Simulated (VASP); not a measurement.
Na4IN:

```xyz
6
Lattice="0.0000 3.9998 3.9998 3.9998 0.0000 3.9998 3.9998 3.9998 0.0000" Properties=species:S:1:pos:R:3 pbc="T T T"
Na    5.0075    2.9921    2.9921
Na    2.9921    5.0075    2.9921
Na    2.9921    2.9921    5.0075
Na    5.0075    5.0075    5.0075
I     1.9999    1.9999    1.9999
N     0.0000    0.0000    0.0000
```

The cell was generated, and may not be a known phase.

| Item | Value |
| --- | --- |
| Program | VASP 6.6.1 |
| Task | relaxation of cell and atoms |
| Functional | PBE |
| Potentials or basis | VASP PAW PBE potentials, release 64 (Na_pv, I, N) |
| Cutoff | 600 eV |
| k mesh | 3 × 3 × 3 |
| Occupations | gaussian, width 0.15 eV |
| Spin | no spin polarisation |

At the start: pressure 3.0 GPa; volume 21.33 Å³/atom.

Task: Where does the relaxation end?

Result: Over 3 steps the energy falls by 32.7 meV/atom and the volume is 24.78 Å³/atom (+16.2 %); space group F-43m (No. 216, to 0.1 Å) before and after.

Step by step:
| step | energy change (eV) | largest force (eV/Å) | pressure (GPa) | volume (Å³) |
| --- | --- | --- | --- | --- |
| 1 | 0.0000 | 0.1169 | 3.03 | 127.98 |
| 2 | -0.1149 | 0.0652 | 1.78 | 135.60 |
| 3 | -0.1960 | 0.0058 | 0.29 | 148.66 |

Final structure:
```
Na I N
1.0
     0.00000    4.20454    4.20454
     4.20454    0.00000    4.20454
     4.20454    4.20454    0.00000
Na I N
4 1 1
Direct
  0.11893 0.62702 0.62702
  0.62702 0.11893 0.62702
  0.62702 0.62702 0.11893
  0.62702 0.62702 0.62702
  0.25000 0.25000 0.25000
  0.00000 0.00000 0.00000
```

Caveat: the k points lie up to 0.43 Å⁻¹ apart in the final cell; the volume moved by over 15 % at a fixed basis, so the end points are rough.

Time and hardware: the PBE cell relaxation behind this (6 atoms in its input) took 2.2 min on one MPI rank of Intel Xeon (Emerald Rapids). Launch command: `mpirun -np 1 vasp_std > vasp.out`. The host was shared, so the time is rough.
